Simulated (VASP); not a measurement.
Here is a VASP 6.6.1 calculation.

File INCAR:

```
SYSTEM = MgB2
ALGO = Normal
EDIFF = 1E-6
ENCUT = 600
GGA = PS
GGA_COMPAT = .FALSE.
ISIF = 2
ISMEAR = 0
LASPH = .TRUE.
LCHARG = .FALSE.
LREAL = .FALSE.
LWAVE = .FALSE.
NBANDS = 11
NELM = 120
PREC = Accurate
SIGMA = 0.1
```

The input KPOINTS:

```
k-points
0
G
  14 14 12
  0 0 0
```

POSCAR

```
MgB2
1.0
    3.2340062396      0.0537098623      0.1068644244
   -1.5704890147      2.7201756798     -0.2137335511
    0.1220367200     -0.2113800000      3.4251662900
Mg B
1 2
Direct
    0.0000000000     -0.0977172733      0.0144339035
    0.3908981978      0.7443077356      0.4927830482
    0.6091018022      0.3534095378      0.4927830482
```

Potentials or basis: VASP PAW PBE potentials, release 64 (Mg, B).

Run with:

```bash
$ cat potpaw_PBE.64/Mg/POTCAR potpaw_PBE.64/B/POTCAR > POTCAR
$ mpirun -np 1 vasp_std > vasp.out
```

Task: What does it give for the largest force?

Result: 1.411 eV/Å.

Task: Predict the pressure.

Result: 0.5 GPa.

Task: Predict the band gap on the k mesh.

Result: Zero (bands 4 and 5 overlap by 4.07 eV).

Stress tensor (GPa, compression positive):
```
-7.74  1.11 -2.61
 1.11 -9.02  4.52
-2.61  4.52 18.15
```

Caveat: the cell differs from its parent crystal (strained and its atoms moved); the stress differs along the axes, from -9 to 18 GPa; the PAW data sets were made with another functional, which shifts forces and pressure a little.

Time and hardware: the PBEsol single point behind this (3 atoms in its input) took 5.5 min on one MPI rank of virtual AMD Turin. The host was shared with other jobs.
